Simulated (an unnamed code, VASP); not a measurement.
**One calculation of B5P, two programs**

The input INCAR:

```
  PREC = Accurate
  ENCUT = 500
  EDIFF = 1E-7
  ISMEAR = 0
  SIGMA = 0.2
  LREAL = F
  LASPH = T
  NELM = 120
  ALGO = Normal
  ISIF = 3
  LWAVE = F
  LCHARG = F
  GGA = PE
  IBRION = 2
  NSW = 36
  EDIFFG = -0.08
  GGA_COMPAT = F
  NELMIN = 4
```

KPOINTS

```
Automatic mesh
0
Gamma
  5 5 5
```

Contents of POSCAR:

```
B5P
1.0
    0.0000000000      3.1397224000      3.1397224000
    3.1397224000      0.0000000000      3.1397224000
    3.1397224000      3.1397224000      0.0000000000
B P
5 1
Direct
    0.9207145200      0.9207145200      0.9207145200
    0.9207145200      0.9207145200      0.2378564500
    0.9207145200      0.2378564500      0.9207145200
    0.2378564500      0.9207145200      0.9207145200
    0.5000000000      0.5000000000      0.5000000000
    0.7500000000      0.7500000000      0.7500000000
```

Input for the unnamed code:

```yaml
crystal:
  lattice:
    - [0.0, 3.1397224, 3.1397224]
    - [3.1397224, 0.0, 3.1397224]
    - [3.1397224, 3.1397224, 0.0]
  atoms:
    - { symbol: B, position: [0.92071452, 0.92071452, 0.92071452] }
    - { symbol: B, position: [0.92071452, 0.92071452, 0.23785645] }
    - { symbol: B, position: [0.92071452, 0.23785645, 0.92071452] }
    - { symbol: B, position: [0.23785645, 0.92071452, 0.92071452] }
    - { symbol: B, position: [0.5, 0.5, 0.5] }
    - { symbol: P, position: [0.75, 0.75, 0.75] }
basis:
  ecutwfc: 420
kpoints:
  mp_grid: { grid: [5, 5, 5] }
hamiltonian:
  xc: pbe
scf:
  occupations: { method: gaussian, width: 0.2 }
  lower_state_search: "off"
output:
  forces: true
  stress: true
  eigenvalues: true
relax:
  adjacent_minimum: "off"
  f_tol: 0.08
  max_steps: 16
  cell: { stress_tol: 0.8 }
```

Alike in both runs: task relaxation of cell and atoms; functional PBE; k mesh 5 × 5 × 5; occupations gaussian, width 0.2 eV; no spin polarisation.

|  | VASP | unnamed code |
| --- | --- | --- |
| version | VASP 6.6.1 | unnamed code |
| potentials or method | VASP PAW PBE potentials, release 64 (B, P), cutoff 500 eV | scalar-relativistic, plane waves, PAW |
| valence electrons in the cell | 20 | 20 |

```tsv
	VASP	unnamed code	unnamed code less VASP
gap on the k mesh at the Fermi level, each at its own relaxed structure (eV)	none	none	-
relaxed volume (Å³/atom)	12.52	12.46	-0.055
relaxed cell length with the largest relative difference (Å)	4.736	4.729	-0.0070
```

A gap of «none» marks a metal or a gap that the smearing closes.

Noted on VASP's run: the volume moved by over 15 %.

Time and hardware:

|  | unnamed code | VASP |
| --- | --- | --- |
| wall time | 17 s | not given |
| run on | 1 thread | 1 core |
| processor | Intel Xeon at 2.5 GHz (Skylake/Cascade Lake) | Intel Xeon 8259CL |
| launch command | `dft run input.yaml --threads 1 --pin off --max-ram 2560MiB --backend cpu --events-out ev --progress --plain --runs-dir out` | `mpirun -np 1 vasp_std > vasp.out` |

Each time is that of a single run on a host shared with other jobs, which can slow it. The unnamed code's time covers its whole relaxation, of 6 steps. The unnamed code was a development build.
